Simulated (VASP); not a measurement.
# GeSb2 (I4/mmm) in VASP: single point with PBE

Aim: the single point of GeSb2 with PBE.

Everything below comes from runs of VASP 6.6.1. Logs are shortened: lines on timing, memory, paths and dates and some standing lists are left out, and cuts for length are marked.

### Step 1. The cell of the first run

The structure is tetragonal, space group I4/mmm (No. 139). The conventional cell has a = 3.682 Å, b = 3.682 Å, c = 11.184 Å, α = 90.00°, β = 90.00°, γ = 90.00°. Ge (site symmetry 4/mmm) has 10 Sb at 3.05 to 4.01 Å and 4 Ge at 3.68 Å within 4.1 Å. Sb (site symmetry 4mm) has 5 Ge at 3.05 to 4.01 Å and 9 Sb at 3.16 to 3.68 Å within 4.1 Å.

### Step 2. Single point, PBE

Contents of INCAR:

```
SYSTEM = GeSb2
ALGO = Normal
EDIFF = 1E-7
ENCUT = 520
GGA = PE
ISIF = 2
ISMEAR = 0
LASPH = .TRUE.
LCHARG = .TRUE.
LELF = .TRUE.
LREAL = .FALSE.
LVHAR = .TRUE.
LWAVE = .FALSE.
NBANDS = 19
NELM = 80
PREC = Accurate
SIGMA = 0.1
```

Contents of KPOINTS:

```
k-points
0
G
  18 18 18
  0 0 0
```

Contents of POSCAR:

```
GeSb2
1.0
   -1.8408584032      1.8408584032      5.5920798907
    1.8408584032     -1.8408584032      5.5920798907
    1.8408584032      1.8408584032     -5.5920798907
Ge Sb
1 2
Direct
    0.0000000000      0.0000000000      0.0000000000
    0.6413619233      0.6413619233      0.0000000000
    0.3586380767      0.3586380767      0.0000000000
```

Potentials or basis: VASP PAW PBE potentials, release 64 (Ge_d, Sb).

On the command line:

```sh
$ cat potpaw_PBE.64/Ge_d/POTCAR potpaw_PBE.64/Sb/POTCAR > POTCAR
$ mpirun -np 1 vasp_std > vasp.out
```

OUTCAR:

```text
SYSTEM = GeSb2
   EDIFF = 1E-7
   ENCUT = 520
   GGA = PE
   ISIF = 2
   ISMEAR = 0
   LASPH = .TRUE.
   LREAL = .FALSE.
   NELM = 80
   PREC = Accurate

 ion  position               nearest neighbor table
   1  0.000  0.000  0.000-   2 3.05   2 3.05   2 3.05   3 3.05   2 3.05   3 3.05   3 3.05   3 3.05

   2  0.641  0.641  0.000-   1 3.05   1 3.05   1 3.05   1 3.05   3 3.16   3 3.56   3 3.56   3 3.56
                             3 3.56
   3  0.359  0.359  0.000-   1 3.05   1 3.05   1 3.05   1 3.05   2 3.16   2 3.56   2 3.56   2 3.56
                             2 3.56

  LATTYP: Found a body centered tetragonal cell.
 ALAT       =     3.6817168064
 C/A-ratio  =     3.0377566688

  Lattice vectors:

 A1 = (  -1.8408584032,   1.8408584032,   5.5920798907)
 A2 = (   1.8408584032,  -1.8408584032,   5.5920798907)
 A3 = (   1.8408584032,   1.8408584032,  -5.5920798907)

Analysis of symmetry for initial positions (statically):
=====================================================================
 Subroutine PRICEL returns:
 Original cell was already a primitive cell.

 Routine SETGRP: Setting up the symmetry group for a
 body centered tetragonal supercell.

 Subroutine GETGRP returns: Found 16 space group operations
 (whereof 16 operations were pure point group operations)
 out of a pool of 16 trial point group operations.

The static configuration has the point symmetry D_4h.

Analysis of symmetry for dynamics (positions and initial velocities):
=====================================================================
 Subroutine PRICEL returns:
 Original cell was already a primitive cell.

 Routine SETGRP: Setting up the symmetry group for a
 body centered tetragonal supercell.

 Subroutine GETGRP returns: Found 16 space group operations
 (whereof 16 operations were pure point group operations)
 out of a pool of 16 trial point group operations.

The dynamic configuration has the point symmetry D_4h.

 Subroutine INISYM returns: Found 16 space group operations
 (whereof 16 operations are pure point group operations),
 and found     1 'primitive' translations

----------------------------------------------------------------------------------------

                                     Primitive cell

  volume of cell :      75.8009

  direct lattice vectors                    reciprocal lattice vectors
    -1.840858403  1.840858403  5.592079891     0.000000000  0.271612417  0.089412170
     1.840858403 -1.840858403  5.592079891     0.271612417  0.000000000  0.089412170
     1.840858403  1.840858403 -5.592079891     0.271612417  0.271612417  0.000000000

  length of vectors
     6.168377163  6.168377163  6.168377163     0.285950767  0.285950767  0.384117964

  position of ions in fractional coordinates (direct lattice)
     0.000000000  0.000000000  0.000000000
     0.641361923  0.641361923  0.000000000
     0.358638077  0.358638077  0.000000000

  ion indices of the primitive-cell ions
   primitive index   ion index
                 1           1
                 2           2
                 3           3

----------------------------------------------------------------------------------------

 KPOINTS: k-points

Automatic generation of k-mesh.
 Grid dimensions read from file:
 generate k-points for:   18   18   18

 Generating k-lattice:

  Cartesian coordinates                     Fractional coordinates (reciprocal lattice)
     0.000000000  0.015089579  0.004967343     0.055555556 -0.000000000  0.000000000
     0.015089579  0.000000000  0.004967343    -0.000000000  0.055555556  0.000000000
     0.015089579  0.015089579  0.000000000     0.000000000  0.000000000  0.055555556

  Length of vectors
     0.015886154  0.015886154  0.021339887

  Shift w.r.t. Gamma in fractional coordinates (k-lattice)
     0.000000000  0.000000000  0.000000000

 Subroutine IBZKPT returns following result:
 ===========================================

 Found    480 irreducible k-points:

 Following reciprocal coordinates:
            Coordinates               Weight
  0.000000  0.000000  0.000000      1.000000
  0.055556  0.000000  0.000000      8.000000
  0.111111  0.000000  0.000000      8.000000
  0.166667 -0.000000  0.000000      8.000000
  0.222222  0.000000  0.000000      8.000000
  0.277778  0.000000 -0.000000      8.000000
[... 16 lines left out ...]
 -0.277778  0.055556  0.000000     16.000000
 -0.222222  0.055556  0.000000     16.000000
 [... further k-points ...]
   k-points           NKPTS =    480   k-points in BZ     NKDIM =    480   number of bands    NBANDS=     19
   number of dos      NEDOS =    301   number of ions     NIONS =      3
   total plane-waves  NPLWV = 110592
   dimension x,y,z NGX =    48 NGY =   48 NGZ =   48
   dimension x,y,z NGXF=    96 NGYF=   96 NGZF=   96
   ions per type =               1   2
   NGX,Y,Z   is equivalent  to a cutoff of  12.94, 12.94, 12.94 a.u.
   NGXF,Y,Z  is equivalent  to a cutoff of  25.87, 25.87, 25.87 a.u.
 SYSTEM =  GeSb2
   PREC   = accura    normal or accurate (medium, high low for compatibility)
   ISTART =      0    job   : 0-new  1-cont  2-samecut
   ICHARG =      2    charge: 1-file 2-atom 10-const
   ISPIN  =      1    spin polarized calculation?
   LNONCOLLINEAR =      F non collinear calculations
   LSORBIT =      F    spin-orbit coupling
   LASPH  =      T    aspherical Exc in radial PAW
   ENCUT  =  520.0 eV  38.22 Ry    6.18 a.u.  11.47 11.47 11.47*2*pi/ulx,y,z
   NELM   =     80;   NELMIN=  2; NELMDL= -5     # of ELM steps
   EDIFF  = 0.1E-06   stopping-criterion for ELM
   LREAL  =      F    real-space projection
   EDIFFG = 0.1E-05   stopping-criterion for IOM
   NSW    =      0    number of steps for IOM
   IBRION =     -1    ionic relax: 0-MD 1-quasi-New 2-CG
   NFREE  =      0    steps in history (QN), initial steepest desc. (CG)
   ISIF   =      2    stress and relaxation
   ISYM   =      2    0-nonsym 1-usesym 2-fastsym
   POTIM  = 0.5000    time-step for ionic-motion
   TEBEG  =    0.0;   TEEND  =   0.0 temperature during run
   PSTRESS=    0.0 pullay stress
   NELECT =      24.0000    total number of electrons
   NUPDOWN=      -1.0000    fix difference up-down
   EMIN   =  10.00;   EMAX   =-10.00  energy-range for DOS
   EFERMI =   0.00;   METHOD = LEGACY
   ISMEAR =     0;   SIGMA  =   0.10  broadening in eV -4-tet -1-fermi 0-gaus
   EFERMI_NEDOS =   21; number of points for ismear=-14 and -15
   IALGO  =     38    algorithm
   IMIX   =      4    mixing-type and parameters
     AMIX     =   0.40;   BMIX     =  1.00
     AMIX_MAG =   1.60;   BMIX_MAG =  1.00
  volume/ion in A,a.u.               =      25.27       170.51
  Fermi-wavevector in a.u.,A,eV,Ry     =   1.115802  2.108560 16.939450  1.245014
  Thomas-Fermi vector in A             =   2.252410
   LORBIT       =      0    0 simple, 1 ext, 2 COOP (PROOUT), +10 PAW based schemes
   GGA     = PE    functional components
   LHFCALC =     F    Hartree Fock is set to
   AEXX    =    0.0000 exact exchange contribution
   IVDW    =     0    specifies the selected vdW correction
   LEPSILON=     F    determine dielectric tensor
   LRPA    =     F    only Hartree local field effects (RPA)
 non-spin polarized calculation
 Gauss-broadening in eV      SIGMA  =   0.10
  energy-cutoff  :      520.00
  volume of cell :       75.80
 maximum number of plane-waves:      2066
 NGX is ok and might be reduce to    48

 number of electron      24.0000003 magnetization

 Free energy of the ion-electron system (eV)
  ---------------------------------------------------
  ext. energy  EPLUGINS =         0.00000000
  ---------------------------------------------------
  free energy    TOTEN  =       -12.05064024 eV

  energy without entropy =      -12.04302290  energy(sigma->0) =      -12.04683157

 E-fermi :   7.5415     XC(G=0): -10.2863

 val. band max:        7.5392509077   @ k =  -0.1667  -0.2222   0.1667
 cond. band min:       7.5432589593   @ k =  -0.2222  -0.4444   0.2222
 fundamental gap:      0.0040080517
 Fermi energy:         7.5415423944

 k-point     1 :       0.0000    0.0000    0.0000
  band No.  band energies     occupation
      1     -17.2009      2.00000
      2     -17.1950      2.00000
      3     -17.1915      2.00000
      4     -17.1915      2.00000
      5     -17.1905      2.00000
      6      -5.2701      2.00000
[... 11 lines left out ...]
     18      13.9257      0.00000
     19      13.9257      0.00000

 k-point     2 :       0.0556    0.0000    0.0000
  band No.  band energies     occupation
      1     -17.2006      2.00000
      2     -17.1951      2.00000
      3     -17.1917      2.00000
      4     -17.1915      2.00000
      5     -17.1903      2.00000
      6      -5.2336      2.00000
[... 11 lines left out ...]
     18      13.7362      0.00000
     19      13.7785      0.00000

 k-point     3 :       0.1111    0.0000    0.0000
  band No.  band energies     occupation
      1     -17.1998      2.00000
      2     -17.1955      2.00000
      3     -17.1922      2.00000
      4     -17.1914      2.00000
      5     -17.1899      2.00000
      6      -5.1239      2.00000
[... 11 lines left out ...]
     18      13.3772      0.00000
     19      13.5265      0.00000

 k-point     4 :       0.1667   -0.0000    0.0000
  band No.  band energies     occupation
      1     -17.1987      2.00000
      2     -17.1961      2.00000
      3     -17.1929      2.00000
      4     -17.1913      2.00000
      5     -17.1892      2.00000
      6      -4.9419      2.00000
[... 407 lines left out ...]
     18      14.8451      0.00000
     19      15.3347      0.00000

 k-point    23 :      -0.2778    0.0556    0.0000
  band No.  band energies     occupation
      1     -17.1977      2.00000
      2     -17.1962      2.00000
      3     -17.1947      2.00000
      4     -17.1912      2.00000
      5     -17.1868      2.00000
      6      -4.3611      2.00000
[... 11 lines left out ...]
     18      14.7546      0.00000
     19      15.5615      0.00000

 k-point    24 :      -0.2222    0.0556    0.0000
  band No.  band energies     occupation
      1     -17.1972      2.00000
      2     -17.1970      2.00000
      3     -17.1937      2.00000
      4     -17.1914      2.00000
      5     -17.1881      2.00000
      6      -4.6774      2.00000
[... 11 lines left out ...]
     18      14.0753      0.00000
     19      15.0855      0.00000

 [... further k-points ...]

------------------------ aborting loop because EDIFF is reached ----------------------------------------

  FORCE on cell =-STRESS in cart. coord.  units (eV):
  Direction    XX          YY          ZZ          XY          YZ          ZX
  --------------------------------------------------------------------------------------
  -------------------------------------------------------------------------------------
  Total       -0.0435831     -0.0435831     -0.0290769      0.0000000      0.0000000      0.0000000
  in kB       -0.9212011     -0.9212011     -0.6145893      0.0000000      0.0000000      0.0000000
  external PRESSURE =      -0.8189971 kB  Pullay stress =       0.0000000 kB

 VOLUME and BASIS-vectors are now :
 -----------------------------------------------------------------------------
  energy-cutoff  :      520.00
  volume of cell :       75.80
      direct lattice vectors                 reciprocal lattice vectors
    -1.840858403  1.840858403  5.592079891     0.000000000  0.271612417  0.089412170
     1.840858403 -1.840858403  5.592079891     0.271612417  0.000000000  0.089412170
     1.840858403  1.840858403 -5.592079891     0.271612417  0.271612417  0.000000000

 POSITION                                       TOTAL-FORCE (eV/Angst)
 -----------------------------------------------------------------------------------
      0.00000      0.00000      0.00000        -0.000000     -0.000000      0.000000
      0.00000      0.00000      7.17309         0.000000      0.000000      0.006151
      0.00000      0.00000      4.01107        -0.000000     -0.000000     -0.006151
 -----------------------------------------------------------------------------------
    total drift:                               -0.000000      0.000000     -0.000000

  FREE ENERGIE OF THE ION-ELECTRON SYSTEM (eV)
  ---------------------------------------------------
  free  energy   TOTEN  =       -12.0506402387 eV

  energy  without entropy=      -12.0430229015  energy(sigma->0) =      -12.04683157
```

Run time: 27 min. Hardware: 1 thread of Intel Xeon 8481C, shared host; peak memory 0.85 GiB.

Results:

- Free energy: -12.0506 eV
- Pressure: -0.1 GPa
- Largest force: 0.006 eV/Å
- Band gap on the k mesh: zero (bands 12 and 13 overlap by 4.00 eV)

Forces on the atoms (eV/Å):
```
Ge   0.000  0.000  0.000
Sb   0.000  0.000  0.006
Sb   0.000  0.000 -0.006
```

Caveat: spin-orbit coupling is left out, which moves the levels of the heavy elements.
